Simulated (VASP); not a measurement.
Wanted: the native input for a VASP 6.6.1 run.

| Item | Value |
| --- | --- |
| Task | single point |
| Functional | PBEsol |
| Potentials or basis | VASP PAW PBE potentials, release 64 (Ra_sv, Cl) |
| Cutoff | 500 eV |
| k mesh | 4 × 4 × 4 |
| Occupations | gaussian, width 0.05 eV |
| Spin | no spin polarisation |
| Dipole correction | no |
| Further INCAR settings | ALGO = Normal; EDIFF = 1e-06; NBANDS = 19 |

The structure of RaCl2 lies in POSCAR:

```
RaCl2
1.0
    0.0000000000      3.7053683453      3.7053683453
    3.7053683453      0.0000000000      3.7053683453
    3.7053683453      3.7053683453      0.0000000000
Ra Cl
1 2
Direct
    0.0000000000      0.0000000000      0.0000000000
    0.2500000000      0.2500000000      0.2500000000
    0.7500000000      0.7500000000      0.7500000000
```

The input as run:

INCAR

```
PREC     = Accurate       # precision mode
ENCUT    = 500            # plane-wave cutoff, eV
EDIFF    = 1E-6           # SCF threshold, eV
ISMEAR   = 0              # smearing method
SIGMA    = 0.05           # smearing width, eV
LREAL    = False          # projectors in reciprocal space
LASPH    = True           # aspherical terms in the spheres
NELM     = 120            # most SCF steps
ALGO     = Normal         # electronic algorithm
ISIF     = 2              # what is computed and relaxed
LWAVE    = False          # write WAVECAR
LCHARG   = True           # write CHGCAR
GGA      = PS             # functional
LELF     = True           # ELF
LVHAR    = True         
NBANDS   = 19             # bands
GGA_COMPAT= False
```

KPOINTS

```
Automatic mesh
0
Gamma
  4 4 4
```

Potentials or basis: VASP PAW PBE potentials, release 64 (Ra_sv, Cl).

Launch:

```bash
$ cat potpaw_PBE.64/Ra_sv/POTCAR potpaw_PBE.64/Cl/POTCAR > POTCAR
$ mpirun -np 1 vasp_std > vasp.out
```

Results of the run:

```
Pressure               : 0.0 GPa
Band gap on the k mesh : 5.18 eV (least direct gap 5.24 eV)
```

Caveat: the PAW data sets were made with another functional, which shifts forces and pressure a little; spin-orbit coupling is left out, which moves the levels of the heavy elements.

Run time: 48 s on 1 thread of Intel Xeon 8259CL, with other jobs on the host, peak memory 0.25 GiB.
